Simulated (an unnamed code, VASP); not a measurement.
Fe: VASP beside the unnamed code

Contents of INCAR:

```
  ALGO = Normal
  EDIFF = 1E-6
  ENCUT = 600
  GGA = PE
  GGA_COMPAT = F
  ISIF = 2
  ISMEAR = -1
  ISPIN = 2
  LASPH = T
  LCHARG = F
  LMAXMIX = 4
  LORBIT = 11
  LREAL = F
  LWAVE = F
  MAGMOM = 3
  NBANDS = 14
  NELM = 200
  PREC = Accurate
  SIGMA = 0.05
```

KPOINTS

```
k-points
0
Gamma
  16 16 16
```

POSCAR

```
Fe
1.0
    0.0000000000      1.8834874999      1.9651051623
    1.4534865186      0.0000000000      1.9651051623
    1.4534865186      1.8834874999      0.0000000000
Fe
1
Direct
    0.0000000000      0.0000000000      0.0000000000
```

Input for the unnamed code:

```yaml
crystal:
  lattice:
    - [0.0, 1.8834874999, 1.9651051623]
    - [1.4534865186, 0.0, 1.9651051623]
    - [1.4534865186, 1.8834874999, 0.0]
  atoms:
    - { symbol: Fe, position: [0.0, 0.0, 0.0], spin: 3.0 }
magnetization:
  spin_polarized: true
kpoints:
  mp_grid: { grid: [16, 16, 16] }
  band_path:
    path:
      - [0.0, 0.0, 0.0]
      - [0.5, 0.0, 0.5]
      - [0.5, 0.2378898075, 0.7378898075]
      - [0.5, 0.7621101925, 0.2621101925]
      - [0.5, 0.5, 0.0]
      - [0.9401364923, 0.5, 0.4401364923]
      - [0.0598635077, 0.5, 0.5598635077]
      - [0.0, 0.5, 0.5]
      - [0.0651640801, 0.5651640801, 0.5]
    npoints: 5
scf:
  occupations: { method: fermi_dirac, width: 0.05 }
hamiltonian:
  xc: pbe
  pseudopotentials: { kind: all_electron, lapw: { basis_error: 0.0005 } }
output:
  forces: true
  stress: true
  eigenvalues: true
```

Change from the starting cell: equal xx and yy strain of -3 %.

Alike in both runs: task single point; functional PBE; k mesh 16 × 16 × 16; occupations fermi-dirac, width 0.05 eV; collinear spin.

|  | VASP | unnamed code |
| --- | --- | --- |
| version | VASP 6.6.1 | unnamed code |
| potentials or method | VASP PAW PBE potentials, release 64 (Fe), cutoff 600 eV | all-electron LAPW, scalar-relativistic |

VASP gave:

| Item | Value |
| --- | --- |
| pressure (GPa) | 12.1 |
| traceless stress, the component that is largest in VASP (GPa) | 7.35 |
| net moment per atom (μB) | 2.10 |
| size of the moment on the site where the two differ most (μB) | 2.08 |

Q: What did the unnamed code give for the same quantities?

A: Pressure (GPa): 12.2; traceless stress, the component that is largest in VASP (GPa): 7.74; net moment per atom (μB): 2.07; size of the moment on the site where the two differ most (μB): 2.12.

Site moments also hang on the region over which each program counts them. The unnamed code ran all-electron here, and VASP with PAW potentials.

How long it took:

|  | VASP | unnamed code |
| --- | --- | --- |
| wall time | not given | 106 s |
| run on | 1 core | 1 thread |
| processor | virtual AMD Turin | Arm Neoverse V2 |
| launch command | `mpirun -np 1 vasp_std > vasp.out` | `dft run input.yaml --threads 1 --pin off --max-ram 3072MiB --backend cpu --events-out ev --progress --plain --runs-dir out` |

Each run was timed once on a shared host, so it is rough. A run may also have computed things that aren't shown. The unnamed code was a development build.
